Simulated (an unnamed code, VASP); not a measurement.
**One calculation of GeSb3O2, two programs**

```
Ge Sb O
1.0
     3.23537    0.00000    0.00000
     0.00000    3.23537    0.00000
     0.00000    0.00000   11.74282
Ge Sb O
1 3 2
Direct
  0.50000 0.50000 0.09236
  0.00000 0.00000 0.57564
  0.00000 0.00000 0.31318
  0.50000 0.50000 0.85177
  0.00000 0.00000 0.12135
  0.50000 0.50000 0.54570
```

Change from the starting cell: species swapped into the Zr3TiCu2 type (P4mm, No. 99).

Alike in both runs: functional PBE; k mesh 12 × 12 × 4; occupations gaussian, width 0.1 eV; no spin polarisation.

The unnamed code relaxed the structure, and its values are those at the end. VASP's run is a single point on that final structure, the one shown.

|  | VASP | unnamed code |
| --- | --- | --- |
| version | VASP 6.6.1 | unnamed code |
| potentials or method | VASP PAW PBE potentials, release 64 (Ge_d, Sb, O) | scalar-relativistic, plane waves, PAW |
| plane-wave cutoff (eV) | 520 | 420 |
| valence electrons in the cell | 41 | 71 |

The unnamed code gave:

```
gap on the k mesh at the Fermi level (eV) : none
pressure (GPa)                            : 0.0
rms of the force components (eV/Å)        : 0.002
```

Problem. Which values does VASP return?

Solution. gap on the k mesh at the Fermi level (eV): none; pressure (GPa): -0.3; rms of the force components (eV/Å): 0.015.

A gap of «none» marks a metal or a gap that the smearing closes. VASP's potentials hold 41 valence electrons a cell and the unnamed code's 71, so a difference there can come from the potentials and not from the codes.

Neither program's run includes spin-orbit coupling.

How long it took:

- unnamed code: 5.8 min of wall time on 1 thread of an Intel Xeon at 2.7 GHz, started by `dft run input.yaml --threads 1 --pin off --max-ram 2560MiB --backend cpu --events-out ev --progress --plain --runs-dir out`.

Each run was timed once on a shared host, so it is rough. The unnamed code's time covers its whole relaxation, of 6 steps. The unnamed code was a development build.
